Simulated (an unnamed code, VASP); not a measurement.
TeWO in VASP and in the unnamed code

The input POSCAR:

```
TeWO
1.0
    3.1729585529      0.0000000000      0.0000000000
   -1.5864792765      2.7341233984      0.0000000000
    0.0000000000      0.0000000000     30.6454919224
W O Te
1 1 1
Direct
    0.3331358366      0.6662716733      0.3033933173
    0.6668351880      0.3336703761      0.3382085573
    0.6666956420      0.3333912840      0.2394412513
```

File INCAR.step1:

```
PREC     = Accurate       # precision mode
ENCUT    = 520            # plane-wave cutoff, eV
EDIFF    = 1E-5           # SCF threshold, eV
ISMEAR   = 0              # smearing method
SIGMA    = 0.01           # smearing width, eV
LREAL    = False          # projectors in reciprocal space
LASPH    = True           # aspherical terms in the spheres
NELM     = 120            # most SCF steps
ALGO     = Normal         # electronic algorithm
ISIF     = 2              # what is computed and relaxed
LWAVE    = True           # write WAVECAR
LCHARG   = False          # write CHGCAR
LDIPOL   = True         
IDIPOL   = 3            
DIPOL    = 0.5 0.5 0.294
GGA      = PE             # functional
NBANDS   = 20             # bands
GGA_COMPAT= False        
NELMDL   = -8
```

The input INCAR.step2:

```
PREC     = Accurate       # precision mode
ENCUT    = 520            # plane-wave cutoff, eV
EDIFF    = 1E-6           # SCF threshold, eV
ISMEAR   = 0              # smearing method
SIGMA    = 0.01           # smearing width, eV
LREAL    = False          # projectors in reciprocal space
LASPH    = True           # aspherical terms in the spheres
NELM     = 120            # most SCF steps
ALGO     = Normal         # electronic algorithm
ISIF     = 2              # what is computed and relaxed
LWAVE    = False          # write WAVECAR
LCHARG   = False          # write CHGCAR
LDIPOL   = True         
IDIPOL   = 3            
DIPOL    = 0.5 0.5 0.294
GGA      = PE             # functional
LHFCALC  = True           # exact exchange
HFSCREEN = 0.2079         # screening, 1/A
PRECFOCK = Normal       
ISTART   = 1            
NBANDS   = 20             # bands
GGA_COMPAT= False
```

KPOINTS

```
Automatic mesh
0
Gamma
  6 6 1
```

Input for the unnamed code:

```yaml
crystal:
  lattice:
    - [3.1729585529, 0.0, 0.0]
    - [-1.5864792765, 2.7341233984, 0.0]
    - [0.0, 0.0, 30.6454919224]
  atoms:
    - { symbol: W, position: [0.3331358366, 0.6662716733, 0.3033933173] }
    - { symbol: O, position: [0.666835188, 0.3336703761, 0.3382085573] }
    - { symbol: Te, position: [0.666695642, 0.333391284, 0.2394412513] }
  periodic: [true, true, false]
kpoints:
  mp_grid: { grid: [6, 6, 1] }
  band_path:
    path:
      - [0.0, 0.0, 0.0]
      - [0.5, 0.0, 0.0]
      - [0.3333333333, 0.3333333333, 0.0]
      - [0.45, 0.1, 0.0]
      - [0.416667, 0.0, 0.0]
    npoints: 1
hamiltonian:
  xc: hse06
scf:
  occupations: { method: fixed }
  n_extra_bands: 4
output:
  forces: true
  stress: true
  eigenvalues: true
```

Change from the starting cell: uniaxial_y strain -0.5%.

Alike in both runs: task single point; functional HSE06; k mesh 6 × 6 × 1; no spin polarisation.

|  | VASP | unnamed code |
| --- | --- | --- |
| version | VASP 6.6.1 | unnamed code |
| potentials or method | VASP PAW PBE potentials, release 64 (W_sv, O, Te) | plane waves, PAW |
| plane-wave cutoff (eV) | 520 | 420 |
| occupations | gaussian, width 0.01 eV | fixed |
| valence electrons in the cell | 26 | 36 |

```tsv
	VASP	unnamed code	unnamed code less VASP
gap on the k mesh at the Fermi level (eV)	1.29	1.30	+0.011
rms of the force components (eV/Å)	0.139	0.131	-0.0083
```

Atom by atom the forces differ by 0.060 eV/Å (rms over components). VASP's potentials hold 26 valence electrons a cell and the unnamed code's 36, so a difference there can come from the potentials and not from the codes. The unnamed code's warnings: stress exchange threshold loose, stress scf threshold loose.

Neither program's run includes spin-orbit coupling.

Time and hardware:

|  | VASP | unnamed code |
| --- | --- | --- |
| wall time | not given | 6.8 min |
| run on | 1 core | 4 threads |
| processor | Intel Xeon Platinum 8259CL (Skylake/Cascade Lake) | Intel Xeon at 2.5 GHz (Skylake/Cascade Lake) |
| launch command | `mpirun -np 1 vasp_std > vasp.out` | `dft run input.yaml --threads 4 --pin off --max-ram 5529MiB --backend cpu --events-out ev --progress --plain --runs-dir out` |

Each time is that of a single run on a shared host, so it is rough. A run may also have computed things that aren't shown. The unnamed code was a development build. These times show the scale of the cost.
